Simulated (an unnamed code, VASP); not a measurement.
# GaN in VASP and in the unnamed code

The input INCAR:

```
  PREC = Accurate
  ENCUT = 520
  EDIFF = 1E-7
  ISMEAR = 0
  SIGMA = 0.05
  LREAL = False
  LASPH = True
  NELM = 60
  ALGO = Normal
  ISIF = 2
  LWAVE = False
  LCHARG = True
  GGA = PS
  LELF = True
  LVHAR = True
  NBANDS = 16
```

KPOINTS

```
regular mesh
0
Gamma
  10 10 10
```

File POSCAR:

```
GaN
1.0
    0.0000000000      2.2535006075      2.2535006075
    2.2535006075      0.0000000000      2.2535006075
    2.2535006075      2.2535006075      0.0000000000
Ga N
1 1
Direct
    0.0665631061      0.0665631061     -0.1136303298
    0.7500000000      0.7500000000      0.7500000000
```

Input for the unnamed code:

```yaml
crystal:
  lattice:
    - [0.0, 2.2535006075, 2.2535006075]
    - [2.2535006075, 0.0, 2.2535006075]
    - [2.2535006075, 2.2535006075, 0.0]
  atoms:
    - { symbol: Ga, position: [0.0665631061, 0.0665631061, -0.1136303298] }
    - { symbol: "N", position: [0.75, 0.75, 0.75] }
basis:
  ecutwfc: 420
kpoints:
  mp_grid: { grid: [10, 10, 10] }
hamiltonian:
  xc: pbesol
scf:
  occupations: { method: gaussian, width: 0.05 }
output:
  forces: true
  stress: true
  eigenvalues: true
```

Alike in both runs: task single point; functional PBEsol; k mesh 10 × 10 × 10; occupations gaussian, width 0.05 eV; no spin polarisation.

|  | VASP | unnamed code |
| --- | --- | --- |
| version | VASP 6.6.1 | unnamed code |
| potentials or method | VASP PAW PBE potentials, release 64 (Ga_d, N), cutoff 520 eV | scalar-relativistic, plane waves, PAW |
| valence electrons in the cell | 18 | 18 |

The unnamed code gave:

* gap on the k mesh at the Fermi level (eV): 1.38
* least direct gap on the mesh (eV): 1.38
* pressure (GPa): 7.3
* traceless stress, the component that is largest in VASP (GPa): -15.78
* rms of the force components (eV/Å): 1.690

Problem. Estimate VASP's values.

Solution. gap on the k mesh at the Fermi level (eV): 1.39; least direct gap on the mesh (eV): 1.39; pressure (GPa): 6.9; traceless stress, the component that is largest in VASP (GPa): -15.28; rms of the force components (eV/Å): 1.663.

VASP's potentials were made for PBE, not for PBEsol. Atom by atom the forces differ by 0.027 eV/Å (rms over components).
